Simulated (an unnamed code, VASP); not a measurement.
**One calculation of Ge, two programs**

File INCAR:

```
SYSTEM = Ge
ALGO = Normal
EDIFF = 1E-6
ENCUT = 500
GGA = PE
GGA_COMPAT = .False.
ISIF = 2
ISMEAR = 0
LASPH = .True.
LCHARG = .False.
LREAL = .False.
LWAVE = .False.
NBANDS = 36
NELM = 120
PREC = Accurate
SIGMA = 0.15
```

Contents of KPOINTS:

```
k-points
0
Gamma
  12 12 8
  0 0 0
```

Contents of POSCAR:

```
Ge
1.0
    4.0581567077      0.0000000000      0.0000000000
   -2.0290783539      3.5144668014      0.0000000000
    0.0000000000      0.0000000000      6.6925281924
Ge
4
Direct
    0.6666666667      0.3333333333      0.0964107626
    0.3333333333      0.6666666667      0.5291715988
    0.6666666667      0.3333333333      0.4708284012
    0.3333333333      0.6666666667      0.9035892374
```

Input for the unnamed code:

```yaml
crystal:
  lattice:
    - [4.0581567077, 0.0, 0.0]
    - [-2.0290783539, 3.5144668014, 0.0]
    - [0.0, 0.0, 6.6925281924]
  atoms:
    - { symbol: Ge, position: [0.6666666667, 0.3333333333, 0.0964107626] }
    - { symbol: Ge, position: [0.3333333333, 0.6666666667, 0.5291715988] }
    - { symbol: Ge, position: [0.6666666667, 0.3333333333, 0.4708284012] }
    - { symbol: Ge, position: [0.3333333333, 0.6666666667, 0.9035892374] }
basis:
  ecutwfc: 420
kpoints:
  mp_grid: { grid: [12, 12, 8] }
hamiltonian:
  xc: pbe
scf:
  occupations: { method: gaussian, width: 0.15 }
output:
  forces: true
  stress: true
  eigenvalues: true
  write_density: true
  write_potential: true
  elf: true
  volumetric_format: npy
```

Change from the starting cell: mode 6 (206.9 1/cm) frozen in, largest displacement +0.225 Å.

Alike in both runs: task single point; functional PBE; k mesh 12 × 12 × 8; occupations gaussian, width 0.15 eV; no spin polarisation.

```csv
,VASP,unnamed code
version,VASP 6.6.1,unnamed code
potentials or method,"VASP PAW PBE potentials, release 64 (Ge_d)","scalar-relativistic, plane waves, PAW"
plane-wave cutoff (eV),500,420
valence electrons in the cell,56,56
```

The unnamed code gave:

```
gap on the k mesh at the Fermi level (eV)                     : none
pressure (GPa)                                                : 1.4
traceless stress, the component that is largest in VASP (GPa) : -2.69
rms of the force components (eV/Å)                            : 1.038
```

Q: Estimate VASP's values.

A: gap on the k mesh at the Fermi level (eV): none; pressure (GPa): 1.3; traceless stress, the component that is largest in VASP (GPa): -2.67; rms of the force components (eV/Å): 1.039.

Atom by atom the forces differ by 0.002 eV/Å (rms over components). A gap of «none» marks a metal or a gap that the smearing closes. The functional is the same, so the differences come from potentials, cutoffs and numerics.

Cost of the runs:

|  | unnamed code | VASP |
| --- | --- | --- |
| wall time | 30 s | not given |
| run on | 2 threads | 1 core |
| processor | Intel Xeon at 2.5 GHz (Skylake/Cascade Lake) | virtual AMD Turin |
| launch command | `dft run input.yaml --threads 2 --pin off --max-ram 5120MiB --backend cpu --events-out ev --progress --plain --runs-dir out` | `mpirun -np 1 vasp_std > vasp.out` |

Each time is that of a single run on a host shared with other jobs, which can slow it. A run may also have computed things that aren't shown. The unnamed code was a development build.
